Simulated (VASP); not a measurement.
# GaP (R3m) in VASP: single point with HSE06

Aim: the single point of GaP with HSE06.

All numbers are computed with VASP 6.6.1; they aren't measurements. Logs are shortened: lines on timing, memory, paths and dates and some standing lists are left out, and cuts for length are marked.

### Step 1. The cell of the first run

The structure is trigonal, space group R3m (No. 160). Conventional cell: a = 3.853 Å, b = 3.853 Å, c = 9.325 Å, α = 90.00°, β = 90.00°, γ = 120.00°. Ga (site symmetry 3m) has 4 P at 2.34 to 2.35 Å within 3.1 Å. P (site symmetry 3m) has 4 Ga at 2.34 to 2.35 Å within 3.1 Å.

### Step 2. Single point, HSE06

Contents of POSCAR:

```
GaP
1.0
   -0.0216483149      2.7028567649      2.7028567649
    2.7028567649     -0.0216483149      2.7028567649
    2.7028567649      2.7028567649     -0.0216483149
Ga P
1 1
Direct
   -0.0005933801     -0.0005933801     -0.0005933801
    0.2505933801      0.2505933801      0.2505933801
```

Contents of INCAR.step1:

```
ALGO = Normal
EDIFF = 1E-5
ENCUT = 400
GGA = PE
GGA_COMPAT = F
ISIF = 2
ISMEAR = 0
LASPH = T
LCHARG = F
LREAL = F
LWAVE = T
NBANDS = 16
NELM = 120
PREC = Accurate
SIGMA = 0.01
```

Contents of INCAR.step2:

```
ALGO = Normal
EDIFF = 1E-6
ENCUT = 400
GGA = PE
GGA_COMPAT = F
HFSCREEN = 0.2079
ISIF = 2
ISMEAR = 0
ISTART = 1
LASPH = T
LCHARG = F
LHFCALC = T
LREAL = F
LWAVE = F
NBANDS = 16
NELM = 120
PREC = Accurate
PRECFOCK = Normal
SIGMA = 0.01
```

Contents of KPOINTS:

```
k-points
0
Gamma
  6 6 6
```

Potentials or basis: VASP PAW PBE potentials, release 64 (Ga_d, P).

Run with:

```bash
$ cat potpaw_PBE.64/Ga_d/POTCAR potpaw_PBE.64/P/POTCAR > POTCAR
$ cp INCAR.step1 INCAR
$ mpirun -np 1 vasp_std > vasp.out
$ cp INCAR.step2 INCAR
$ mpirun -np 1 vasp_std > vasp.out
```

OUTCAR:

```text
EDIFF = 1E-6
   ENCUT = 400
   GGA = PE
   HFSCREEN = 0.2079
   ISIF = 2
   ISMEAR = 0
   ISTART = 1
   LASPH = T
   LHFCALC = T
   LREAL = F
   NELM = 120
   PREC = Accurate
   PRECFOCK = Normal

 ion  position               nearest neighbor table
   1  0.999  0.999  0.999-   2 2.34   2 2.35   2 2.35   2 2.35
   2  0.251  0.251  0.251-   1 2.34   1 2.35   1 2.35   1 2.35

  LATTYP: Found a trigonal (rhomboedric) cell.
 ALAT       =     3.8224779964
 COS(alpha) =     0.4919747998

  Lattice vectors:

 A1 = (  -0.0216483149,   2.7028567649,   2.7028567649)
 A2 = (   2.7028567649,  -0.0216483149,   2.7028567649)
 A3 = (   2.7028567649,   2.7028567649,  -0.0216483149)

Analysis of symmetry for initial positions (statically):
=====================================================================
 Subroutine PRICEL returns:
 Original cell was already a primitive cell.

 Routine SETGRP: Setting up the symmetry group for a
 trigonal (rhombohedral) supercell.

 Subroutine GETGRP returns: Found  6 space group operations
 (whereof  6 operations were pure point group operations)
 out of a pool of 12 trial point group operations.

The static configuration has the point symmetry C_3v.

Analysis of symmetry for dynamics (positions and initial velocities):
=====================================================================
 Subroutine PRICEL returns:
 Original cell was already a primitive cell.

 Routine SETGRP: Setting up the symmetry group for a
 trigonal (rhombohedral) supercell.

 Subroutine GETGRP returns: Found  6 space group operations
 (whereof  6 operations were pure point group operations)
 out of a pool of 12 trial point group operations.

The dynamic configuration has the point symmetry C_3v.

 Subroutine INISYM returns: Found  6 space group operations
 (whereof  6 operations are pure point group operations),
 and found     1 'primitive' translations

----------------------------------------------------------------------------------------

                                     Primitive cell

  volume of cell :      39.9655

  direct lattice vectors                    reciprocal lattice vectors
    -0.021648315  2.702856765  2.702856765    -0.182781672  0.184257467  0.184257467
     2.702856765 -0.021648315  2.702856765     0.184257467 -0.182781672  0.184257467
     2.702856765  2.702856765 -0.021648315     0.184257467  0.184257467 -0.182781672

  length of vectors
     3.822477996  3.822477996  3.822477996     0.318293525  0.318293525  0.318293525

  position of ions in fractional coordinates (direct lattice)
     0.999406620  0.999406620  0.999406620
     0.250593380  0.250593380  0.250593380

  ion indices of the primitive-cell ions
   primitive index   ion index
                 1           1
                 2           2

----------------------------------------------------------------------------------------

 KPOINTS: k-points

Automatic generation of k-mesh.
 Grid dimensions read from file:
 generate k-points for:    6    6    6

 Generating k-lattice:

  Cartesian coordinates                     Fractional coordinates (reciprocal lattice)
    -0.030463612  0.030709578  0.030709578     0.166666667  0.000000000 -0.000000000
     0.030709578 -0.030463612  0.030709578     0.000000000  0.166666667 -0.000000000
     0.030709578  0.030709578 -0.030463612     0.000000000  0.000000000  0.166666667

  Length of vectors
     0.053048921  0.053048921  0.053048921

  Shift w.r.t. Gamma in fractional coordinates (k-lattice)
     0.000000000  0.000000000  0.000000000

 Subroutine IBZKPT returns following result:
 ===========================================

 Found     32 irreducible k-points:

 Following reciprocal coordinates:
            Coordinates               Weight
  0.000000  0.000000  0.000000      1.000000
  0.166667  0.000000 -0.000000      6.000000
  0.333333  0.000000  0.000000      6.000000
  0.500000 -0.000000 -0.000000      3.000000
  0.166667  0.166667 -0.000000      6.000000
  0.333333  0.166667  0.000000     12.000000
[... 16 lines left out ...]
  0.500000  0.500000  0.166667      6.000000
 -0.333333  0.500000  0.166667     12.000000
 [... further k-points ...]
   k-points           NKPTS =     32   k-points in BZ     NKDIM =    216   number of bands    NBANDS=     16
   number of dos      NEDOS =    301   number of ions     NIONS =      2
   total plane-waves  NPLWV =  21952
   dimension x,y,z NGX =    28 NGY =   28 NGZ =   28
   dimension x,y,z NGXF=    56 NGYF=   56 NGZF=   56
   ions per type =               1   1
   NGX,Y,Z   is equivalent  to a cutoff of  12.18, 12.18, 12.18 a.u.
   NGXF,Y,Z  is equivalent  to a cutoff of  24.36, 24.36, 24.36 a.u.
 SYSTEM =  unknown system
   PREC   = accura    normal or accurate (medium, high low for compatibility)
   ISTART =      1    job   : 0-new  1-cont  2-samecut
   ICHARG =      0    charge: 1-file 2-atom 10-const
   ISPIN  =      1    spin polarized calculation?
   LNONCOLLINEAR =      F non collinear calculations
   LSORBIT =      F    spin-orbit coupling
   LASPH  =      T    aspherical Exc in radial PAW
   ENCUT  =  400.0 eV  29.40 Ry    5.42 a.u.   6.23  6.23  6.23*2*pi/ulx,y,z
   NELM   =    120;   NELMIN=  2; NELMDL=  0     # of ELM steps
   EDIFF  = 0.1E-05   stopping-criterion for ELM
   LREAL  =      F    real-space projection
   EDIFFG = 0.1E-04   stopping-criterion for IOM
   NSW    =      0    number of steps for IOM
   IBRION =     -1    ionic relax: 0-MD 1-quasi-New 2-CG
   NFREE  =      0    steps in history (QN), initial steepest desc. (CG)
   ISIF   =      2    stress and relaxation
   ISYM   =      3    0-nonsym 1-usesym 2-fastsym
   POTIM  = 0.5000    time-step for ionic-motion
   TEBEG  =    0.0;   TEEND  =   0.0 temperature during run
   PSTRESS=    0.0 pullay stress
   NELECT =      18.0000    total number of electrons
   NUPDOWN=      -1.0000    fix difference up-down
   EMIN   =  10.00;   EMAX   =-10.00  energy-range for DOS
   EFERMI =   0.00;   METHOD = LEGACY
   ISMEAR =     0;   SIGMA  =   0.01  broadening in eV -4-tet -1-fermi 0-gaus
   EFERMI_NEDOS =   21; number of points for ismear=-14 and -15
   IALGO  =     38    algorithm
   IMIX   =      1    mixing-type and parameters
     AMIX     =   0.40;   BMIX     =  1.00
     AMIX_MAG =   1.60;   BMIX_MAG =  1.00
  volume/ion in A,a.u.               =      19.98       134.85
  Fermi-wavevector in a.u.,A,eV,Ry     =   1.254885  2.371388 21.425578  1.574736
  Thomas-Fermi vector in A             =   2.388668
   LORBIT       =      0    0 simple, 1 ext, 2 COOP (PROOUT), +10 PAW based schemes
   GGA     = PE    functional components
   LHFCALC =     T    Hartree Fock is set to
   PRECFOCK=normal    Normal, Fast or Accurate (Low or Medium for compatibility)
   ENCUT4O =  -1.0   cutoff for four orbital integrals eV
   NKREDX  =     1    reduce k-point grid by
   NKREDY  =     1    reduce k-point grid by
   NKREDZ  =     1    reduce k-point grid by
   AEXX    =    0.2500 exact exchange contribution
   HFSCREEN=    0.2079 screening length (either q_TF or 0.3 A-1)
   HFSCREENC=   0.2079 screening length for correlation (either q_TF or 0.3 A-1)
   ENCUTFOCK=  -1.0 apply spherical cutoff to Coloumb kernel
   IVDW    =     0    specifies the selected vdW correction
   LEPSILON=     F    determine dielectric tensor
   LRPA    =     F    only Hartree local field effects (RPA)
 non-spin polarized calculation
 Gauss-broadening in eV      SIGMA  =   0.01
  energy-cutoff  :      400.00
  volume of cell :       39.97
 maximum number of plane-waves:       745
 NGX is ok and might be reduce to    28
  NGX = 20; NGY = 20; NGZ = 20

 number of electron      18.0000011 magnetization

 Free energy of the ion-electron system (eV)
  ---------------------------------------------------
  ext. energy  EPLUGINS =         0.00000000
  ---------------------------------------------------
  free energy    TOTEN  =       -10.77163692 eV

  energy without entropy =      -10.77163692  energy(sigma->0) =      -10.77163692

 E-fermi :   4.4759     XC(G=0):  -8.2019

 val. band max:        4.4115724957   @ k =   0.0000   0.0000   0.0000
 cond. band min:       6.5956983869   @ k =   0.5000   0.5000  -0.0000
 fundamental gap:      2.1841258911
 Fermi energy:         4.4758734496

 k-point     1 :       0.0000    0.0000    0.0000
  band No.  band energies     occupation
      1     -12.7234      2.00000
      2     -12.7224      2.00000
      3     -12.7224      2.00000
      4     -12.6178      2.00000
      5     -12.6178      2.00000
      6      -9.5376      2.00000
[... 8 lines left out ...]
     15      15.2725      0.00000
     16      15.2725      0.00000

 k-point     2 :       0.1667    0.0000   -0.0000
  band No.  band energies     occupation
      1     -12.7381      2.00000
      2     -12.7158      2.00000
      3     -12.7150      2.00000
      4     -12.6180      2.00000
      5     -12.6177      2.00000
      6      -9.1525      2.00000
[... 8 lines left out ...]
     15      14.4091      0.00000
     16      15.5559      0.00000

 k-point     3 :       0.3333    0.0000    0.0000
  band No.  band energies     occupation
      1     -12.7679      2.00000
      2     -12.7035      2.00000
      3     -12.7028      2.00000
      4     -12.6160      2.00000
      5     -12.6149      2.00000
      6      -8.1191      2.00000
[... 8 lines left out ...]
     15      15.1189      0.00000
     16      15.2696      0.00000

 k-point     4 :       0.5000   -0.0000   -0.0000
  band No.  band energies     occupation
      1     -12.7819      2.00000
      2     -12.6990      2.00000
      3     -12.6981      2.00000
      4     -12.6131      2.00000
      5     -12.6115      2.00000
      6      -7.2851      2.00000
[... 8 lines left out ...]
     15      17.2644      0.00000
     16      17.4731      0.00000
[... 324 lines left out ...]
 k-point    22 :      -0.1667    0.3333    0.1667
  band No.  band energies     occupation
      1     -12.7896      2.00000
      2     -12.6898      2.00000
      3     -12.6790      2.00000
      4     -12.6313      2.00000
      5     -12.6086      2.00000
      6      -7.2647      2.00000
[... 8 lines left out ...]
     15      17.4833      0.00000
     16      19.0442      0.00000

 k-point    23 :       0.5000    0.5000    0.1667
  band No.  band energies     occupation
      1     -12.8076      2.00000
      2     -12.6745      2.00000
      3     -12.6678      2.00000
      4     -12.6413      2.00000
      5     -12.6028      2.00000
      6      -6.6243      2.00000
[... 8 lines left out ...]
     15      17.7332      0.00000
     16      19.2342      0.00000

 k-point    24 :      -0.3333    0.5000    0.1667
  band No.  band energies     occupation
      1     -12.8058      2.00000
      2     -12.6790      2.00000
      3     -12.6637      2.00000
      4     -12.6385      2.00000
      5     -12.6060      2.00000
      6      -6.1974      2.00000
[... 8 lines left out ...]
     15      17.6979      0.00000
     16      19.4939      0.00000

 [... further k-points ...]

------------------------ aborting loop because EDIFF is reached ----------------------------------------

  FORCE on cell =-STRESS in cart. coord.  units (eV):
  Direction    XX          YY          ZZ          XY          YZ          ZX
  --------------------------------------------------------------------------------------
  -------------------------------------------------------------------------------------
  Total        0.3770861      0.3770861      0.3770861      0.1441440      0.1441440      0.1441440
  in kB       15.1169994     15.1169994     15.1169994      5.7785869      5.7785869      5.7785869
  external PRESSURE =      15.1169994 kB  Pullay stress =       0.0000000 kB

 VOLUME and BASIS-vectors are now :
 -----------------------------------------------------------------------------
  energy-cutoff  :      400.00
  volume of cell :       39.97
      direct lattice vectors                 reciprocal lattice vectors
    -0.021648315  2.702856765  2.702856765    -0.182781672  0.184257467  0.184257467
     2.702856765 -0.021648315  2.702856765     0.184257467 -0.182781672  0.184257467
     2.702856765  2.702856765 -0.021648315     0.184257467  0.184257467 -0.182781672

 POSITION                                       TOTAL-FORCE (eV/Angst)
 -----------------------------------------------------------------------------------
      5.38087      5.38087      5.38087         0.002498      0.002498      0.002498
      1.34921      1.34921      1.34921        -0.002498     -0.002498     -0.002498
 -----------------------------------------------------------------------------------
    total drift:                                0.000156      0.000158      0.000189

  FREE ENERGIE OF THE ION-ELECTRON SYSTEM (eV)
  ---------------------------------------------------
  free  energy   TOTEN  =       -10.7716369172 eV

  energy  without entropy=      -10.7716369172  energy(sigma->0) =      -10.77163692
```

It took 41 min on 1 thread of AMD EPYC 7R13 (Zen 3), shared host; peak memory 0.25 GiB.

Results:

| Property | Result |
| --- | --- |
| Free energy | -10.7716 eV |
| Pressure | 1.5 GPa |
| Largest force | 0.004 eV/Å |
| Band gap on the k mesh | 2.18 eV (least direct gap 2.84 eV) |

Forces on the atoms (eV/Å):
```
Ga   0.002  0.002  0.002
P   -0.002 -0.002 -0.002
```

Stress tensor (GPa, compression positive):
```
1.51 0.58 0.58
0.58 1.51 0.58
0.58 0.58 1.51
```

Levels at points of the mesh, in eV from the valence-band top:
```tsv
k point	band 5	band 6	band 7	band 8	band 9	band 10	band 11	band 12	band 13	band 14
(0.00, 0.00, 0.00)	-17.03	-13.95	-0.10	-0.10	0.00	2.84	4.66	4.66	4.82	9.86
(0.50, 0.00, 0.00)	-17.02	-11.70	-7.39	-1.30	-1.25	2.53	5.54	5.60	9.24	12.16
(0.50, 0.50, 0.00)	-17.01	-10.68	-7.46	-3.09	-2.99	2.18	2.50	12.05	12.11	12.66
(0.50, 0.50, 0.50)	-17.02	-11.62	-7.35	-1.36	-1.36	2.36	5.49	5.49	9.15	12.26
```

Caveat: the PAW data sets were made with another functional, which shifts forces and pressure a little. A k mesh can miss the band edges.
